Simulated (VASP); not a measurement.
# Ta (Im-3m) in VASP: further runs, part 2 of 2

VASP 6.6.1. The steps go on from the part before.

### Step 3. Single point, PBEsol

This run uses another cell than the first one, of 17.67 Å³/atom.

INCAR

```
PREC     = Accurate       # precision mode
ENCUT    = 500            # plane-wave cutoff, eV
EDIFF    = 1E-6           # SCF threshold, eV
ISMEAR   = 1              # smearing method
SIGMA    = 0.1            # smearing width, eV
LREAL    = F              # projectors in reciprocal space
LASPH    = T              # aspherical terms in the spheres
NELM     = 120            # most SCF steps
ALGO     = Normal         # electronic algorithm
ISIF     = 2              # what is computed and relaxed
LWAVE    = F              # write WAVECAR
LCHARG   = F              # write CHGCAR
GGA      = PS             # functional
NBANDS   = 12             # bands
GGA_COMPAT= F
```

KPOINTS

```
regular mesh
0
Gamma
  20 20 20
```

POSCAR

```
Ta
1.0
   -1.6408221262      1.6408221262      1.6408221262
    1.6408221262     -1.6408221262      1.6408221262
    1.6408221262      1.6408221262     -1.6408221262
Ta
1
Direct
    0.0000000000      0.0000000000      0.0000000000
```

Potentials or basis: VASP PAW PBE potentials, release 64 (Ta_pv).

On the command line:

```console
> cat potpaw_PBE.64/Ta_pv/POTCAR > POTCAR
> mpirun -np 1 vasp_std > vasp.out
```

OUTCAR:

```text
PREC = Accurate
   ENCUT = 500
   EDIFF = 1E-6
   ISMEAR = 1
   LREAL = F
   LASPH = T
   NELM = 120
   ISIF = 2
   GGA = PS

 ion  position               nearest neighbor table
   1  0.000  0.000  0.000-

  LATTYP: Found a body centered cubic cell.
 ALAT       =     3.2816442524

  Lattice vectors:

 A1 = (  -1.6408221262,   1.6408221262,   1.6408221262)
 A2 = (   1.6408221262,  -1.6408221262,   1.6408221262)
 A3 = (   1.6408221262,   1.6408221262,  -1.6408221262)

Analysis of symmetry for initial positions (statically):
=====================================================================
 Subroutine PRICEL returns:
 Original cell was already a primitive cell.

 Routine SETGRP: Setting up the symmetry group for a
 body centered cubic supercell.

 Subroutine GETGRP returns: Found 48 space group operations
 (whereof 48 operations were pure point group operations)
 out of a pool of 48 trial point group operations.

The static configuration has the point symmetry O_h .

Analysis of symmetry for dynamics (positions and initial velocities):
=====================================================================
 Subroutine PRICEL returns:
 Original cell was already a primitive cell.

 Routine SETGRP: Setting up the symmetry group for a
 body centered cubic supercell.

 Subroutine GETGRP returns: Found 48 space group operations
 (whereof 48 operations were pure point group operations)
 out of a pool of 48 trial point group operations.

The dynamic configuration has the point symmetry O_h .

 Subroutine INISYM returns: Found 48 space group operations
 (whereof 48 operations are pure point group operations),
 and found     1 'primitive' translations

----------------------------------------------------------------------------------------

                                     Primitive cell
[... 114 lines left out ...]
   GGA     = PS    functional components
   LHFCALC =     F    Hartree Fock is set to
   AEXX    =    0.0000 exact exchange contribution
   IVDW    =     0    specifies the selected vdW correction
   LEPSILON=     F    determine dielectric tensor
   LRPA    =     F    only Hartree local field effects (RPA)
 non-spin polarized calculation
 Methfessel and Paxton  Order N= 1 SIGMA  =   0.10
  energy-cutoff  :      500.00
  volume of cell :       17.67
 maximum number of plane-waves:       466
 NGX is ok and might be reduce to    24

 number of electron      11.0000002 magnetization

 Free energy of the ion-electron system (eV)
  ---------------------------------------------------
  ext. energy  EPLUGINS =         0.00000000
  ---------------------------------------------------
  free energy    TOTEN  =       -12.55131367 eV

  energy without entropy =      -12.55122010  energy(sigma->0) =      -12.55128248

 E-fermi :   5.4424     XC(G=0): -12.8272

 val. band max:        5.4405914491   @ k =   0.3500   0.1500   0.1500
 cond. band min:       5.4452702362   @ k =  -0.2500   0.4000   0.1000
 fundamental gap:      0.0046787870
 Fermi energy:         5.4424192232

 k-point     1 :       0.0000    0.0000    0.0000
  band No.  band energies     occupation
      1     -27.4769      2.00000
      2     -27.4769      2.00000
      3     -27.4769      2.00000
      4      -2.5267      2.00000
      5       6.1933     -0.00000
      6       6.1933     -0.00000
      7       6.1933     -0.00000
      8       9.5327      0.00000
      9       9.5327      0.00000
     10      20.6077      0.00000
     11      20.6077      0.00000
     12      20.6077      0.00000
[... 331 lines left out ...]
 k-point    24 :       0.2500    0.1000   -0.0000
  band No.  band energies     occupation
      1     -28.3368      2.00000
      2     -27.7591      2.00000
      3     -27.5264      2.00000
      4       0.7234      2.00000
      5       4.5331      2.00000
      6       5.0358      2.00000
      7       8.8134      0.00000
      8      10.1794      0.00000
      9      10.4104      0.00000
     10      19.9409      0.00000
     11      20.2295      0.00000
     12      21.5388      0.00000

 [... further k-points ...]

------------------------ aborting loop because EDIFF is reached ----------------------------------------

  FORCE on cell =-STRESS in cart. coord.  units (eV):
  Direction    XX          YY          ZZ          XY          YZ          ZX
  --------------------------------------------------------------------------------------
  -------------------------------------------------------------------------------------
  Total        0.0188229      0.0188229      0.0188229      0.0000000      0.0000000     -0.0000000
  in kB        1.7066841      1.7066841      1.7066841      0.0000000      0.0000000     -0.0000000
  external PRESSURE =       1.7066841 kB  Pullay stress =       0.0000000 kB

 VOLUME and BASIS-vectors are now :
 -----------------------------------------------------------------------------
  energy-cutoff  :      500.00
  volume of cell :       17.67
      direct lattice vectors                 reciprocal lattice vectors
    -1.640822126  1.640822126  1.640822126     0.000000000  0.304725291  0.304725291
     1.640822126 -1.640822126  1.640822126     0.304725291  0.000000000  0.304725291
     1.640822126  1.640822126 -1.640822126     0.304725291  0.304725291  0.000000000

 POSITION                                       TOTAL-FORCE (eV/Angst)
 -----------------------------------------------------------------------------------
      0.00000      0.00000      0.00000         0.000000      0.000000     -0.000000
 -----------------------------------------------------------------------------------
    total drift:                                0.000000      0.000000      0.000000

  FREE ENERGIE OF THE ION-ELECTRON SYSTEM (eV)
  ---------------------------------------------------
  free  energy   TOTEN  =       -12.5513136657 eV

  energy  without entropy=      -12.5512200979  energy(sigma->0) =      -12.55128248
```

Wall time 30 s (1 thread of Intel Xeon 8481C, shared host); peak memory 0.18 GiB.

What came out:

| Item | Value |
| --- | --- |
| Free energy | -12.5513 eV |
| Pressure | 0.2 GPa |
| Band gap on the k mesh | zero (an odd number of electrons rules out a gap without spin polarisation) |

Levels at points of the mesh, in eV from the Fermi level:
| k point | band 2 | band 3 | band 4 | band 5 | band 6 | band 7 | band 8 | band 9 |
| --- | --- | --- | --- | --- | --- | --- | --- | --- |
| (0.00, 0.00, 0.00) | -32.92 | -32.92 | -7.97 | 0.75 | 0.75 | 0.75 | 4.09 | 4.09 |
| (0.50, 0.00, 0.00) | -33.32 | -32.93 | -4.44 | -1.58 | 1.73 | 3.98 | 5.03 | 8.03 |
| (0.50, 0.50, 0.50) | -33.79 | -33.79 | -3.89 | -3.89 | 7.03 | 7.03 | 7.03 | 8.87 |

Caveat: the PAW data sets were made with another functional, which shifts forces and pressure a little; spin-orbit coupling is left out, which moves the levels of the heavy elements.
